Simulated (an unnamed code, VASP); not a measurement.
Al6H: VASP beside the unnamed code

```xyz
14
Lattice="5.7135 0.0000 0.0000 0.0000 5.7135 0.0000 0.0000 0.0000 22.1747" Properties=species:S:1:pos:R:3 pbc="T T T"
Al    1.4284    1.4284    4.0000
Al    1.4284    4.2851    4.0000
Al    4.2851    1.4284    4.0000
Al    4.2851    4.2851    4.0000
Al    0.0000    0.0000    6.0848
Al    0.0000    2.8568    6.0848
Al    2.8568    0.0000    6.0848
Al    2.8568    2.8568    6.0848
Al    1.4284    1.4284    8.1747
Al    1.4284    4.2851    8.1747
Al    4.2851    1.4284    8.1747
Al    4.2851    4.2851    8.1747
H     1.4284    5.1230   11.1747
H     1.4284    6.3040   11.1747
```

Alike in both runs: task single point; functional PBE; k mesh 5 × 5 × 1; occupations gaussian, width 0.1 eV; no spin polarisation.

|  | VASP | unnamed code |
| --- | --- | --- |
| version | VASP 6.6.1 | unnamed code |
| potentials or method | VASP PAW PBE potentials, release 64 (Al, H) | scalar-relativistic, plane waves, PAW |
| plane-wave cutoff (eV) | 520 | 420 |
| valence electrons in the cell | 38 | 38 |

```csv
,VASP,unnamed code,unnamed code less VASP
gap on the k mesh at the Fermi level (eV),none,none,-
rms of the force components (eV/Å),0.977,0.977,-0.0002
```

Atom by atom the forces differ by 0.001 eV/Å (rms over components). A gap of «none» marks a metal or a gap that the smearing closes.

Time and hardware:

- unnamed code: 34 s of wall time on 1 thread of an Arm Neoverse N1, started by `dft run input.yaml --threads 1 --pin off --max-ram 3072MiB --backend cpu --events-out ev --progress --plain --runs-dir out`.

Each time is that of a single run on a shared host, so it is rough. A time includes anything else that the run computed. The unnamed code was a development build.
